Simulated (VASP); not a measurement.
Input of a VASP 6.6.1 run:

The input INCAR:

```
SYSTEM = Al4C
PREC = Accurate
ENCUT = 520
EDIFF = 1E-6
ISMEAR = 0
SIGMA = 0.1
LREAL = .FALSE.
LASPH = .TRUE.
NELM = 120
ALGO = Normal
ISIF = 2
LWAVE = .FALSE.
LCHARG = .TRUE.
LDIPOL = .TRUE.
IDIPOL = 3
DIPOL = 0.5 0.5 0.352
GGA = PS
LELF = .TRUE.
LVHAR = .TRUE.
LVACPOTAV = .TRUE.
NBANDS = 16
GGA_COMPAT = .FALSE.
NELMDL = -8
```

KPOINTS

```
regular mesh
0
G
  9 7 1
  0 0 0
```

Contents of POSCAR:

```
Al4C
1.0
    2.8390753325      0.0000000000      0.0000000000
    0.0000000000      4.0150588398      0.0000000000
    0.0000000000      0.0000000000     19.7163007654
Al C
4 1
Direct
    0.5000000000      0.5000000000      0.2028778140
    0.0000000000      0.0000000000      0.2748759887
    0.5000000000      0.5000000000      0.3489712107
    0.0000000000      0.0000000000      0.4167262847
    0.0000000000      0.0000000000      0.5171508026
```

Potentials or basis: VASP PAW PBE potentials, release 64 (Al, C).

Launch:

```console
$ cat potpaw_PBE.64/Al/POTCAR potpaw_PBE.64/C/POTCAR > POTCAR
$ mpirun -np 1 vasp_std > vasp.out
```

(1) What does it give for the largest force?

(2) What does it give for the band gap on the k mesh?

Results:

(1) 0.376 eV/Å.

(2) zero (bands 8 and 9 overlap by 0.76 eV).

Caveat: the PAW data sets were made with another functional, which shifts forces and pressure a little.

The PBEsol single point behind this (5 atoms in its input) needed 2.3 min on one MPI rank of Intel Xeon 8481C. The host was shared with other jobs.
